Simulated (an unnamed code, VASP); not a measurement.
**One calculation of As, two programs**

```
As
1.0
     1.89140    1.09200    3.36871
    -1.89140    1.09200    3.36871
     0.00000   -2.18400    3.36871
As
2
Cartesian
  0.0000 0.0000 2.3279
  0.0000 0.0000 7.7782
```

Alike in both runs: task relaxation of cell and atoms; functional PBEsol; k mesh 15 × 15 × 15; occupations gaussian, width 0.1 eV; no spin polarisation.

|  | VASP | unnamed code |
| --- | --- | --- |
| version | VASP 6.6.1 | unnamed code |
| potentials or method | VASP PAW PBE potentials, release 64 (As) | scalar-relativistic, plane waves, PAW |
| plane-wave cutoff (eV) | 600 | 420 |
| valence electrons in the cell | 10 | 30 |

The unnamed code gave:

| Property | Result |
| --- | --- |
| gap on the k mesh at the Fermi level, each at its own relaxed structure (eV) | none |
| relaxed volume (Å³/atom) | 20.85 |
| relaxed length of the cell vector where the two differ most in proportion (Å) | 4.013 |

Question: What did VASP give for the same quantities?

Answer: gap on the k mesh at the Fermi level, each at its own relaxed structure (eV): none; relaxed volume (Å³/atom): 20.91; relaxed length of the cell vector where the two differ most in proportion (Å): 4.013.

VASP's potentials were made for PBE, not for PBEsol. A gap of «none» marks a metal or a gap that the smearing closes. VASP's potentials hold 10 valence electrons a cell and the unnamed code's 30, so a difference there can come from the potentials and not from the codes.

Run times:

- unnamed code: 55 s of wall time on 1 thread of an Intel Xeon Platinum 8259CL (Skylake/Cascade Lake), started by `dft run input.yaml --threads 1 --pin off --max-ram 2560MiB --backend cpu --events-out ev --progress --plain --runs-dir out`.

Each run was timed once on a shared host, so it is rough. The unnamed code's time covers its whole relaxation, of 4 steps. The unnamed code was a development build. These times show the scale of the cost.
